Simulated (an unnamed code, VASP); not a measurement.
## Ir3C: VASP beside the unnamed code

```
Ir C
1.0
     2.69465    0.00000    0.00000
    -1.34733    2.33364    0.00000
     0.00000    0.00000   21.27695
Ir C
3 1
Direct
  0.66667 0.33333 0.18800
  0.33333 0.66667 0.28850
  0.00000 0.00000 0.38901
  0.11111 0.88889 0.49852
```

Alike in both runs: task single point; functional LDA; k mesh 12 × 12 × 1; occupations gaussian, width 0.1 eV; collinear spin.

|  | VASP | unnamed code |
| --- | --- | --- |
| version | VASP 6.6.1 | unnamed code |
| potentials or method | VASP PAW LDA potentials, release 64 (Ir, C) | scalar-relativistic, plane waves, PAW |
| plane-wave cutoff (eV) | 520 | 420 |
| valence electrons in the cell | 31 | 55 |

|  | VASP | unnamed code | unnamed code less VASP |
| --- | --- | --- | --- |
| gap on the k mesh at the Fermi level (eV) | none | none | - |
| rms of the force components (eV/Å) | 1.122 | 1.103 | -0.0195 |
| net moment per atom (μB) | 0.00 | 0.00 | 0.000 |

The unnamed code warns that its potentials were made for another functional, while VASP's fit it. LDA's correlation is that of Perdew and Zunger in VASP and of Perdew and Wang (1992) in the unnamed code. Atom by atom the forces differ by 0.048 eV/Å (rms over components). A gap of «none» marks a metal or a gap that the smearing closes. VASP's potentials hold 31 valence electrons a cell and the unnamed code's 55, so a difference there can come from the potentials and not from the codes. The unnamed code's warnings: seeded moment not kept.

Spin-orbit coupling is off throughout.

How long it took:

|  | VASP | unnamed code |
| --- | --- | --- |
| wall time | not given | 64 s |
| run on | 1 core | 1 thread |
| processor | Intel Xeon 8259CL | Arm Neoverse V1 |
| launch command | `mpirun -np 1 vasp_std > vasp.out` | `dft run input.yaml --threads 1 --pin off --max-ram 3072MiB --backend cpu --events-out ev --progress --plain --runs-dir out` |

Each run was timed once on a shared host, so it is rough. A time includes anything else that the run computed. The unnamed code was a development build. These times show the scale of the cost.
